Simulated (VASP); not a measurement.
# C in VASP: single point with PBE+D3(BJ)

Aim: the single point of C with PBE+D3(BJ).

Program: VASP 6.6.1. These are calculated values, not measurements. Logs are shortened: lines on timing, memory, paths and dates and some standing lists are left out, and cuts for length are marked.

## 1. The cell of the first run

The cell holds a slab with vacuum, 32 atoms: a = 9.864 Å, b = 9.864 Å, c = 11.000 Å, α = 90.00°, β = 90.00°, γ = 120.00°.

## 2. Single point, PBE+D3(BJ)

INCAR reads:

```
PREC = Accurate
ENCUT = 520
EDIFF = 1E-6
ISMEAR = -1
SIGMA = 0.02
LREAL = Auto
LASPH = T
NELM = 120
ALGO = Normal
ISIF = 2
LWAVE = F
LCHARG = T
GGA = PE
IVDW = 12
LELF = T
LVHAR = T
NBANDS = 86
GGA_COMPAT = F
NELMDL = -8
```

KPOINTS reads:

```
Automatic mesh
0
Gamma
  1 1 1
```

POSCAR reads:

```
C
1.0
    9.8640000000      0.0000000000      0.0000000000
   -4.9320000000      8.5424750000      0.0000000000
    0.0000000000      0.0000000000     11.0000000000
C
32
Direct
   -0.0174997216     -0.0068364262      0.0818727273
    0.1452809526      0.0857362767      0.0829818182
   -0.0218581390      0.2463688802      0.0943818182
    0.1457758149      0.3293659039      0.0903636364
   -0.0153630341      0.5010257566      0.0743727273
    0.1559819530      0.5897822352      0.0736272727
   -0.0200276747      0.7464815525      0.0907636364
    0.1404072619      0.8264349618      0.0875636364
    0.2214690920     -0.0079133975      0.0791636364
    0.3986899587      0.0961430967      0.0972909091
    0.2305916557      0.2535799051      0.0842636364
    0.3985329047      0.3335216082      0.0887454545
    0.2250572431      0.4909701228      0.0796272727
    0.3906046706      0.5737681410      0.0798727273
    0.2383361405      0.7529902048      0.0778181818
    0.3973930841      0.8339386419      0.0885363636
    0.4711989946     -0.0012759768      0.0839909091
    0.6413160159      0.0903368169      0.0921909091
    0.4869843178      0.2555582545      0.0896181818
    0.6514110416      0.3423597962      0.0822909091
    0.4779480837      0.4940956807      0.0911909091
    0.6482500638      0.5924044261      0.0925636364
    0.4752113362      0.7483545460      0.0852272727
    0.6351978720      0.8230518673      0.0924363636
    0.7188988752     -0.0001990056      0.0928545455
    0.8853715135      0.0845305371      0.0937363636
    0.7366488832      0.2615986585      0.0903909091
    0.9043944583      0.3406623959      0.0812363636
    0.7283542680      0.5074992903      0.0846090909
    0.8926576626      0.5823956172      0.0813727273
    0.7309538693      0.7562913558      0.1030545455
    0.9017792493      0.8307077281      0.0950636364
```

Potentials or basis: VASP PAW PBE potentials, release 64 (C).

On the command line:

```console
$ cat potpaw_PBE.64/C/POTCAR > POTCAR
$ mpirun -np 1 vasp_gam > vasp.out
```

OUTCAR:

```text
PREC = Accurate
   ENCUT = 520
   EDIFF = 1E-6
   ISMEAR = -1
   LREAL = Auto
   LASPH = T
   NELM = 120
   ISIF = 2
   GGA = PE
   IVDW = 12
   NELMDL = -8
 IVDW          = 12

 ion  position               nearest neighbor table
   1  0.983  0.993  0.082-   2 1.39  32 1.40  26 1.62
   2  0.145  0.086  0.083-   1 1.39  11 1.43   9 1.45
   3  0.978  0.246  0.094-  26 1.39   4 1.43  28 1.45
   4  0.146  0.329  0.090-  11 1.37  13 1.39   3 1.43
   5  0.985  0.501  0.074-  28 1.37   6 1.46  30 1.48
   6  0.156  0.590  0.074-  15 1.39  13 1.44   5 1.46
[... 24 lines left out ...]
  31  0.731  0.756  0.103-  24 1.40  22 1.40  32 1.47
  32  0.902  0.831  0.095-   7 1.39   1 1.40  31 1.47

  LATTYP: Found a hexagonal cell.
 ALAT       =     9.8640000000
 C/A-ratio  =     1.1151662612

  Lattice vectors:

 A1 = (   9.8640000000,   0.0000000000,   0.0000000000)
 A2 = (  -4.9320000000,   8.5424750000,   0.0000000000)
 A3 = (   0.0000000000,   0.0000000000,  11.0000000000)

Analysis of symmetry for initial positions (statically):
=====================================================================
 Subroutine PRICEL returns:
 Original cell was already a primitive cell.

 Routine SETGRP: Setting up the symmetry group for a
 hexagonal supercell.

 Subroutine GETGRP returns: Found  1 space group operations
 (whereof  1 operations were pure point group operations)
 out of a pool of 24 trial point group operations.

The static configuration has the point symmetry C_1 .

Analysis of symmetry for dynamics (positions and initial velocities):
=====================================================================
 Subroutine PRICEL returns:
 Original cell was already a primitive cell.

 Routine SETGRP: Setting up the symmetry group for a
 hexagonal supercell.

 Subroutine GETGRP returns: Found  1 space group operations
 (whereof  1 operations were pure point group operations)
 out of a pool of 24 trial point group operations.

The dynamic configuration has the point symmetry C_1 .

 Subroutine INISYM returns: Found  1 space group operations
 (whereof  1 operations are pure point group operations),
 and found     1 'primitive' translations

----------------------------------------------------------------------------------------

                                     Primitive cell

  volume of cell :     926.8927

  direct lattice vectors                    reciprocal lattice vectors
     9.864000000  0.000000000  0.000000000     0.101378751  0.058531046  0.000000000
    -4.932000000  8.542475000  0.000000000     0.000000000  0.117062093  0.000000000
     0.000000000  0.000000000 11.000000000     0.000000000  0.000000000  0.090909091

  length of vectors
     9.864000000  9.864000361 11.000000000     0.117062097  0.117062093  0.090909091

  position of ions in fractional coordinates (direct lattice)
     0.982500278  0.993163574  0.081872727
     0.145280953  0.085736277  0.082981818
     0.978141861  0.246368880  0.094381818
     0.145775815  0.329365904  0.090363636
     0.984636966  0.501025757  0.074372727
     0.155981953  0.589782235  0.073627273
[... 24 lines left out ...]
     0.730953869  0.756291356  0.103054546
     0.901779249  0.830707728  0.095063636

  ion indices of the primitive-cell ions
   primitive index   ion index
                 1           1
                 2           2
                 3           3
                 4           4
                 5           5
                 6           6
[... 24 lines left out ...]
                31          31
                32          32

----------------------------------------------------------------------------------------

 KPOINTS: Automatic mesh

Automatic generation of k-mesh.
 Grid dimensions read from file:
 generate k-points for:    1    1    1

 Generating k-lattice:

  Cartesian coordinates                     Fractional coordinates (reciprocal lattice)
     0.101378751  0.058531046  0.000000000     1.000000000 -0.000000000  0.000000000
     0.000000000  0.117062093  0.000000000     0.000000000  1.000000000  0.000000000
     0.000000000  0.000000000  0.090909091     0.000000000  0.000000000  1.000000000

  Length of vectors
     0.117062097  0.117062093  0.090909091

  Shift w.r.t. Gamma in fractional coordinates (k-lattice)
     0.000000000  0.000000000  0.000000000

 Subroutine IBZKPT returns following result:
 ===========================================

 Found      1 irreducible k-points:

 Following reciprocal coordinates:
            Coordinates               Weight
  0.000000  0.000000  0.000000      1.000000
   k-points           NKPTS =      1   k-points in BZ     NKDIM =      1   number of bands    NBANDS=     86
   number of dos      NEDOS =    301   number of ions     NIONS =     32
   total plane-waves  NPLWV = 537600
   dimension x,y,z NGX =    80 NGY =   80 NGZ =   84
   dimension x,y,z NGXF=   160 NGYF=  160 NGZF=  168
   ions per type =              32
   NGX,Y,Z   is equivalent  to a cutoff of  13.48, 13.48, 12.70 a.u.
   NGXF,Y,Z  is equivalent  to a cutoff of  26.97, 26.97, 25.39 a.u.
 SYSTEM =  unknown system
   PREC   = accura    normal or accurate (medium, high low for compatibility)
   ISTART =      0    job   : 0-new  1-cont  2-samecut
   ICHARG =      2    charge: 1-file 2-atom 10-const
   ISPIN  =      1    spin polarized calculation?
   LNONCOLLINEAR =      F non collinear calculations
   LSORBIT =      F    spin-orbit coupling
   LASPH  =      T    aspherical Exc in radial PAW
   ENCUT  =  520.0 eV  38.22 Ry    6.18 a.u.  18.34 18.34 20.45*2*pi/ulx,y,z
   NELM   =    120;   NELMIN=  2; NELMDL= -8     # of ELM steps
   EDIFF  = 0.1E-05   stopping-criterion for ELM
   LREAL  =      T    real-space projection
   EDIFFG = 0.1E-04   stopping-criterion for IOM
   NSW    =      0    number of steps for IOM
   IBRION =     -1    ionic relax: 0-MD 1-quasi-New 2-CG
   NFREE  =      0    steps in history (QN), initial steepest desc. (CG)
   ISIF   =      2    stress and relaxation
   ISYM   =      2    0-nonsym 1-usesym 2-fastsym
   POTIM  = 0.5000    time-step for ionic-motion
   TEBEG  =    0.0;   TEEND  =   0.0 temperature during run
   PSTRESS=    0.0 pullay stress
   NELECT =     128.0000    total number of electrons
   NUPDOWN=      -1.0000    fix difference up-down
   EMIN   =  10.00;   EMAX   =-10.00  energy-range for DOS
   EFERMI =   0.00;   METHOD = LEGACY
   ISMEAR =    -1;   SIGMA  =   0.02  broadening in eV -4-tet -1-fermi 0-gaus
   EFERMI_NEDOS =   21; number of points for ismear=-14 and -15
   IALGO  =     38    algorithm
   IMIX   =      4    mixing-type and parameters
     AMIX     =   0.40;   BMIX     =  1.00
     AMIX_MAG =   1.60;   BMIX_MAG =  1.00
  volume/ion in A,a.u.               =      28.97       195.47
  Fermi-wavevector in a.u.,A,eV,Ry     =   0.846191  1.599069  9.742302  0.716039
  Thomas-Fermi vector in A             =   1.961499
   LORBIT       =      0    0 simple, 1 ext, 2 COOP (PROOUT), +10 PAW based schemes
   GGA     = PE    functional components
   LHFCALC =     F    Hartree Fock is set to
   AEXX    =    0.0000 exact exchange contribution
   IVDW    =    12    specifies the selected vdW correction
   LEPSILON=     F    determine dielectric tensor
   LRPA    =     F    only Hartree local field effects (RPA)
 non-spin polarized calculation
  energy-cutoff  :      520.00
  volume of cell :      926.89
 maximum number of plane-waves:     12471
 NGX is ok and might be reduce to    80

 number of electron     127.9999999 magnetization

 Free energy of the ion-electron system (eV)
  ---------------------------------------------------
  ext. energy  EPLUGINS =         0.00000000
  ---------------------------------------------------
  free energy    TOTEN  =      -292.37332345 eV

  energy without entropy =     -292.37332345  energy(sigma->0) =     -292.37332345

 E-fermi :  -3.1122     XC(G=0):  -3.8934

 val. band max:       -3.6547754550   @ k =   0.0000   0.0000   0.0000
 cond. band min:      -0.0660960628   @ k =   0.0000   0.0000   0.0000
 fundamental gap:      3.5886793922
 Fermi energy:        -3.1121989946

 k-point     1 :       0.0000    0.0000    0.0000
  band No.  band energies     occupation
      1     -21.0629      2.00000
      2     -19.8275      2.00000
      3     -19.7761      2.00000
      4     -19.6202      2.00000
      5     -19.5373      2.00000
      6     -19.4419      2.00000
[... 68 lines left out ...]
     75       2.9724      0.00000
     76       3.6109      0.00000
 [bands above 76 left out]

------------------------ aborting loop because EDIFF is reached ----------------------------------------

 Edisp (eV)   -2.83850

 E8    (eV) :    -0.8829

  FORCE on cell =-STRESS in cart. coord.  units (eV):
  Direction    XX          YY          ZZ          XY          YZ          ZX
  --------------------------------------------------------------------------------------
  -------------------------------------------------------------------------------------
  Total       1.41416     4.79882    -1.57311     1.40008    -1.29316     0.60553
  in kB       2.44444     8.29498    -2.71920     2.42010    -2.23528     1.04669
  external pressure =        2.67 kB  Pullay stress =        0.00 kB

 VOLUME and BASIS-vectors are now :
 -----------------------------------------------------------------------------
  energy-cutoff  :      520.00
  volume of cell :      926.89
      direct lattice vectors                 reciprocal lattice vectors
     9.864000000  0.000000000  0.000000000     0.101378751  0.058531046  0.000000000
    -4.932000000  8.542475000  0.000000000     0.000000000  0.117062093  0.000000000
     0.000000000  0.000000000 11.000000000     0.000000000  0.000000000  0.090909091

 POSITION                                       TOTAL-FORCE (eV/Angst)
 -----------------------------------------------------------------------------------
      4.79310      8.48408      0.90060        -4.230925      2.678420      1.447628
      1.01020      0.73240      0.91280         1.198554     -1.875145     -0.650785
      8.43330      2.10460      1.03820        -0.828836      1.376690     -0.833639
     -0.18650      2.81360      0.99400        -1.506367     -0.489578     -0.473006
      7.24140      4.28000      0.81810        -1.067258      2.843367      0.193059
     -1.37020      5.03820      0.80990        -1.340386     -3.041303      0.286194
[... 24 lines left out ...]
      3.48010      6.46060      1.13360         0.828568     -1.577671     -1.224362
      4.79810      7.09630      1.04570        -2.846568      0.996483     -0.151382
 -----------------------------------------------------------------------------------
    total drift:                               -0.021618      0.016606     -0.016617

  FREE ENERGIE OF THE ION-ELECTRON SYSTEM (eV)
  ---------------------------------------------------
  free  energy   TOTEN  =      -295.2118281773 eV

  energy  without entropy=     -295.2118281773  energy(sigma->0) =     -295.21182818
```

Wall time 7.4 min (1 thread of Intel Xeon (Emerald Rapids), shared host); peak memory 0.87 GiB.

What came out:

| Property | Result |
| --- | --- |
| Free energy | -295.2118 eV |
| Largest force | 7.149 eV/Å |
| Dispersion energy per atom | -0.089 eV |

Forces in eV/Å, atoms in the order of the input:
```
C   -4.231  2.678  1.448
C    1.199 -1.875 -0.651
C   -0.829  1.377 -0.834
C   -1.506 -0.490 -0.473
C   -1.067  2.843  0.193
C   -1.340 -3.041  0.286
C   -0.739 -1.199 -0.302
C    3.310  2.010 -1.067
C    0.768  4.290  2.002
C    0.226 -6.765 -2.301
C    1.857 -1.801  0.544
C   -0.313 -0.685 -0.193
C    0.227  3.075 -0.056
C    0.129  1.664  0.843
C   -3.537 -1.268  0.719
C   -0.080  1.170 -1.112
C    1.270  3.738  1.950
C    0.935 -1.029 -0.406
C   -1.699  0.581  0.054
C    0.234 -0.531  0.728
C   -0.614  3.642 -0.620
C   -0.150 -2.178  0.476
C    0.600 -3.167 -0.063
C    1.071  5.188  0.424
C    0.608 -0.286  0.108
C    3.384 -2.855 -0.489
C   -0.640 -1.451 -0.898
C   -0.415 -2.579  1.047
C    1.182 -0.257 -0.112
C    2.179 -0.217  0.127
C    0.829 -1.578 -1.224
C   -2.847  0.996 -0.151
```

Caveat: the k points lie up to 0.74 Å⁻¹ apart; there is no dipole correction, which matters where the two faces differ.
